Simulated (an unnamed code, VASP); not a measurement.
Al in VASP and in the unnamed code

File INCAR:

```
PREC = Accurate
ENCUT = 520
EDIFF = 1E-7
ISMEAR = -1
SIGMA = 0.1
LREAL = False
LASPH = True
NELM = 100
ALGO = Normal
ISIF = 2
LWAVE = False
LCHARG = False
GGA = CA
NBANDS = 10
```

Contents of KPOINTS:

```
regular mesh
0
Gamma
  18 18 12
```

Contents of POSCAR:

```
Al
1.0
   -3.3787595401      2.9603896279      1.4046202230
    2.9603896279     -3.3787595401      1.4046202230
    2.4551834146      2.4551834146     -2.1708654833
Al
2
Direct
    0.9895142962      0.0104857038      0.0000000000
    0.7604857038      0.2395142962      0.5000000000
```

Input for the unnamed code:

```yaml
crystal:
  lattice:
    - [-3.3787595401, 2.9603896279, 1.404620223]
    - [2.9603896279, -3.3787595401, 1.404620223]
    - [2.4551834146, 2.4551834146, -2.1708654833]
  atoms:
    - { symbol: Al, position: [0.9895142962, 0.0104857038, 0.0] }
    - { symbol: Al, position: [0.7604857038, 0.2395142962, 0.5] }
hamiltonian:
  xc: lda
  pseudopotentials:
    kind: paw
    paw:
      Al: "pseudopotentials/Al.paw"
basis:
  ecutwfc: 420
  fft_grid_basis: typed
kpoints:
  mp_grid: { grid: [18, 18, 12], shift: [0, 0, 0] }
magnetization:
  spin_polarized: false
scf:
  occupations: { method: fermi_dirac, width: 0.1 }
  lower_state_search: "off"
output:
  stress: true
```

Alike in both runs: task single point; functional LDA; k mesh 18 × 18 × 12; occupations fermi-dirac, width 0.1 eV; no spin polarisation.

|  | VASP | unnamed code |
| --- | --- | --- |
| version | VASP 6.6.1 | unnamed code |
| potentials or method | VASP PAW LDA potentials, release 64 (Al) | plane waves (420 eV) with PAW, scalar-relativistic |
| plane-wave cutoff (eV) | 520 | 420 |
| valence electrons in the cell | 6 | 6 |

The unnamed code gave:

```
pressure (GPa)                                                : -6.8
traceless stress, the component that is largest in VASP (GPa) : 0.32
```

Question: Estimate VASP's values.

Answer: Pressure (GPa): -6.8; traceless stress, the component that is largest in VASP (GPa): 0.31.

The unnamed code warns that its potentials were made for another functional, while VASP's fit it. LDA's correlation is that of Perdew and Zunger in VASP and of Perdew and Wang (1992) in the unnamed code.
